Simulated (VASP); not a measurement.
A run of VASP 6.6.1 is set up as follows.

Contents of INCAR:

```
PREC = Accurate
ENCUT = 520
EDIFF = 1E-6
ISMEAR = -1
SIGMA = 0.01
LREAL = F
LASPH = T
NELM = 120
ALGO = Normal
ISIF = 2
LWAVE = F
LCHARG = F
GGA = PE
NBANDS = 100
NELECT = 170.0
GGA_COMPAT = F
```

File KPOINTS:

```
Automatic mesh
0
Gamma
  1 1 1
```

POSCAR

```
Hf7O16
1.0
   -0.8929106200      5.2124939800      5.2775973300
    4.2687115500      0.0000000000      5.2725637200
    5.1616221700      5.2124939800     -0.0050336100
Hf O
7 16
Direct
    0.4478061261      0.2601181207      0.0202203137
    0.9288216437      0.7719254938      0.5050014032
    0.0244547144      0.7724039712      0.9331853364
    0.5019100107      0.2981590912      0.4574727759
    0.0615843759      0.2359719416      0.4820866597
    0.5574744474      0.7296549183      0.9767751903
    0.9909356068      0.2248901511      0.0480300056
    0.0869481573      0.8718361772      0.6139054099
    0.6700761945      0.3293980077      0.0608549134
    0.1019949399      0.4141698817      0.1329691684
    0.6201731689      0.9354872052      0.6464861357
    0.3450655698      0.6493562468      0.9359720727
    0.8688857500      0.1664149699      0.3714326129
    0.3906654120      0.1327202617      0.3498029732
    0.9013420315      0.5803918627      0.8640672017
    0.2994447161      0.0096252579      0.0729933159
    0.8259520147      0.5075665806      0.5567149059
    0.0773435317      0.1136019039      0.7957099466
    0.5712247201      0.5908194277      0.2749790390
    0.1976521862      0.4931501265      0.4515875085
    0.7046644334      0.9706340699      0.9561954224
    0.4161706451      0.3513940129      0.7287830034
    0.9472965100      0.8754592630      0.1937536328
```

Potentials or basis: VASP PAW PBE potentials, release 64 (Hf_pv, O).

Launch:

```sh
$ cat potpaw_PBE.64/Hf_pv/POTCAR potpaw_PBE.64/O/POTCAR > POTCAR
$ mpirun -np 1 vasp_gam > vasp.out
```

(1) Estimate the largest force.

Results:

(1) 0.153 eV/Å.

Caveat: the k points lie up to 1.11 Å⁻¹ apart, too coarse for converged energies, forces and pressures; the cell carries a net charge on a neutralising background, which shifts energy and pressure.

Timing: the PBE single point behind this (23 atoms in its input) needed 90 s on one MPI rank of Intel Xeon 8481C. The host was shared with other jobs, which can slow a run.
